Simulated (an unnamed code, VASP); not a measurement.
MgO2 in VASP and in the unnamed code

The input POSCAR:

```
MgO2
1.0
    1.6288324313      0.9404068427      3.4939788749
   -1.6288324313      0.9404068427      3.4939788749
    0.0000000000     -1.8808136853      3.4939788749
Mg O
1 2
Direct
    0.0000000000      0.0000000000      0.0000000000
    0.4287860000      0.4287860000      0.4287860000
    0.5712140000      0.5712140000      0.5712140000
```

The input INCAR.step1:

```
SYSTEM = MgO2
PREC = Accurate ; ENCUT = 920
ISMEAR = 0 ; SIGMA = 0.05
LREAL = .False. ; LASPH = .True.
NELM = 120 ; NBANDS = 18
GGA = PE ; ALGO = Normal
EDIFF = 1E-5 ; LWAVE = .True.
LCHARG = .False. ; GGA_COMPAT = .False.
```

The input INCAR.step2:

```
SYSTEM = MgO2
PREC = Accurate ; ENCUT = 920
EDIFF = 1E-6 ; ISMEAR = 0
SIGMA = 0.05 ; LREAL = .False.
LASPH = .True. ; NELM = 120
ALGO = Normal ; ISIF = 2
LWAVE = .False. ; LCHARG = .False.
METAGGA = R2SCAN ; LMIXTAU = .True.
NBANDS = 18 ; ISTART = 1
GGA_COMPAT = .False.
```

The input KPOINTS:

```
regular mesh
0
Gamma
  12 12 12
  0 0 0
```

Input for the unnamed code:

```yaml
crystal:
  lattice:
    - [1.6288324313, 0.9404068427, 3.4939788749]
    - [-1.6288324313, 0.9404068427, 3.4939788749]
    - [0.0, -1.8808136853, 3.4939788749]
  atoms:
    - { symbol: Mg, position: [0.0, 0.0, 0.0] }
    - { symbol: O, position: [0.428786, 0.428786, 0.428786] }
    - { symbol: O, position: [0.571214, 0.571214, 0.571214] }
basis:
  ecutwfc: 500
kpoints:
  mp_grid: { grid: [12, 12, 12] }
hamiltonian:
  xc: r2scan
scf:
  occupations: { method: gaussian, width: 0.05 }
output:
  forces: true
  stress: true
  eigenvalues: true
```

Change from the starting cell: strain +0.015 along x and y, +0.000 along z, atoms carried along.

Alike in both runs: task single point; functional r2SCAN; k mesh 12 × 12 × 12; occupations gaussian, width 0.05 eV; no spin polarisation.

|  | VASP | unnamed code |
| --- | --- | --- |
| version | VASP 6.6.1 | unnamed code |
| potentials or method | VASP PAW PBE potentials, release 64 (Mg_sv, O) | scalar-relativistic, plane waves, PAW |
| plane-wave cutoff (eV) | 920 | 500 |
| valence electrons in the cell | 22 | 22 |

```csv
,VASP,unnamed code,unnamed code less VASP
gap on the k mesh at the Fermi level (eV),2.97,2.98,+0.017
least direct gap on the mesh (eV),2.97,2.98,+0.017
pressure (GPa),-7.4,-8.1,-0.74
"traceless stress, the component that is largest in VASP (GPa)",2.30,1.23,-1.069
rms of the force components (eV/Å),0.069,0.020,-0.0490
```

VASP's potentials were made for PBE, not for r2SCAN. Atom by atom the forces differ by 0.088 eV/Å (rms over components).

Run times:

|  | VASP | unnamed code |
| --- | --- | --- |
| wall time | not given | 6.2 s |
| run on | 1 core | 1 thread |
| processor | Intel Xeon Platinum 8259CL (Skylake/Cascade Lake) | Intel Xeon 6975P-C (Granite Rapids) |
| launch command | `mpirun -np 1 vasp_std > vasp.out` | `dft run input.yaml --threads 1 --pin off --max-ram 2560MiB --backend cpu --events-out ev --progress --plain --runs-dir out` |

Each time is that of a single run on a host shared with other jobs, which can slow it. A run may also have computed things that aren't shown. The unnamed code was a development build.
